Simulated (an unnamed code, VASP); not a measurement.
**I in VASP and in the unnamed code**

```
CELL_PARAMETERS angstrom
4.46913 -2.30156 0.00000
4.46913 2.30156 0.00000
0.00000 0.00000 9.87599
ATOMIC_POSITIONS crystal
I 0.84274 0.15726 0.12201
I 0.65726 0.34274 0.62201
I 0.15726 0.84274 0.87799
I 0.34274 0.65726 0.37799
```

Alike in both runs: task single point; functional PBE; k mesh 8 × 8 × 4; no spin polarisation.

|  | VASP | unnamed code |
| --- | --- | --- |
| version | VASP 6.6.1 | unnamed code |
| potentials or method | VASP PAW PBE potentials, release 64 (I) | plane waves (420 eV) with PAW, scalar-relativistic |
| plane-wave cutoff (eV) | 520 | 420 |
| occupations | methfessel-paxton of order 1, width 0.6 eV | cold, width 0.6 eV |
| valence electrons in the cell | 28 | 68 |

```csv
,VASP,unnamed code,unnamed code less VASP
gap on the k mesh at the Fermi level (eV),0.99,0.99,0.000
pressure (GPa),-0.2,0.0,+0.17
"traceless stress, the component that is largest in VASP (GPa)",-0.26,-0.06,+0.199
```

VASP's potentials hold 28 valence electrons a cell and the unnamed code's 68, so a difference there can come from the potentials and not from the codes.

Neither program's run includes spin-orbit coupling.

How long it took:

- unnamed code: 111 s of wall time on 1 thread of an Intel Xeon Platinum 8259CL (Skylake/Cascade Lake), started by `dft run input.yaml --threads 1 --pin off --max-ram 3584MiB --backend cpu --events-out ev --progress --plain --runs-dir out`.

Each time is that of a single run on a shared host, so it is rough. A run may also have computed things that aren't shown. The unnamed code was a development build. These times show the scale of the cost.
